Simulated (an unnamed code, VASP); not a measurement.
# GeSe in VASP and in the unnamed code

File INCAR:

```
PREC = Accurate
ENCUT = 500
EDIFF = 1E-6
ISMEAR = 0
SIGMA = 0.01
LREAL = False
LASPH = True
NELM = 120
ALGO = Normal
ISIF = 2
LWAVE = False
LCHARG = False
GGA = PE
NBANDS = 50
GGA_COMPAT = False
```

KPOINTS

```
Automatic mesh
0
Gamma
  10 10 4
```

The input POSCAR:

```
GeSe
1.0
    3.8300000000      0.0000000000      0.0000000000
    0.0000000000      4.3800000000      0.0000000000
    0.0000000000      0.0000000000     10.7900000000
Ge Se
4 4
Direct
    0.7500000000      0.8940000000      0.1210000000
    0.2500000000      0.3940000000      0.3790000000
    0.7500000000      0.6060000000      0.6210000000
    0.2500000000      0.1060000000      0.8790000000
    0.2500000000      0.5030000000      0.1480000000
    0.7500000000      0.0030000000      0.3520000000
    0.2500000000      0.9970000000      0.6480000000
    0.7500000000      0.4970000000      0.8520000000
```

Input for the unnamed code:

```yaml
crystal:
  lattice:
    - [3.83, 0.0, 0.0]
    - [0.0, 4.38, 0.0]
    - [0.0, 0.0, 10.79]
  atoms:
    - { symbol: Ge, position: [0.75, 0.894, 0.121] }
    - { symbol: Se, position: [0.25, 0.503, 0.148] }
    - { symbol: Se, position: [0.75, 0.003, 0.352] }
    - { symbol: Ge, position: [0.25, 0.394, 0.379] }
    - { symbol: Ge, position: [0.75, 0.606, 0.621] }
    - { symbol: Se, position: [0.25, 0.997, 0.648] }
    - { symbol: Se, position: [0.75, 0.497, 0.852] }
    - { symbol: Ge, position: [0.25, 0.106, 0.879] }
scf:
  occupations: { method: fixed }
  n_extra_bands: 4
output:
  forces: true
  stress: true
  write_density: true
  write_potential: true
  elf: true
  volumetric_format: npy
kpoints:
  mp_grid: { grid: [10, 10, 4] }
  band_path:
    path: [[[0, 0, 0], [0.5, 0, 0]], [[0, 0, 0], [0, 0.5, 0]]]
    npoints: 21
hamiltonian:
  xc: pbe
```

Alike in both runs: task single point; functional PBE; k mesh 10 × 10 × 4; no spin polarisation.

```csv
,VASP,unnamed code
version,VASP 6.6.1,unnamed code
potentials or method,"VASP PAW PBE potentials, release 64 (Ge_d, Se)","scalar-relativistic, plane waves, PAW"
plane-wave cutoff (eV),500,420
occupations,"gaussian, width 0.01 eV",fixed
valence electrons in the cell,80,120
```

```tsv
	VASP	unnamed code	unnamed code less VASP
gap on the k mesh at the Fermi level (eV)	0.69	0.69	+0.009
least direct gap on the mesh (eV)	0.75	0.76	+0.010
pressure (GPa)	3.0	3.0	-0.04
rms of the force components (eV/Å)	0.137	0.129	-0.0082
```

VASP's potentials hold 80 valence electrons a cell and the unnamed code's 120, so a difference there can come from the potentials and not from the codes.

How long it took:

|  | VASP | unnamed code |
| --- | --- | --- |
| wall time | not given | 29 s |
| run on | 1 core | 4 threads |
| processor | AMD EPYC 9755 | Arm Neoverse V1 |
| launch command | `mpirun -np 1 vasp_std > vasp.out` | `dft run input.yaml --threads 4 --pin off --max-ram 11264MiB --backend cpu --events-out ev --progress --plain --runs-dir out` |

Each run was timed once on a shared host, so it is rough. A time includes anything else that the run computed. The unnamed code was a development build.
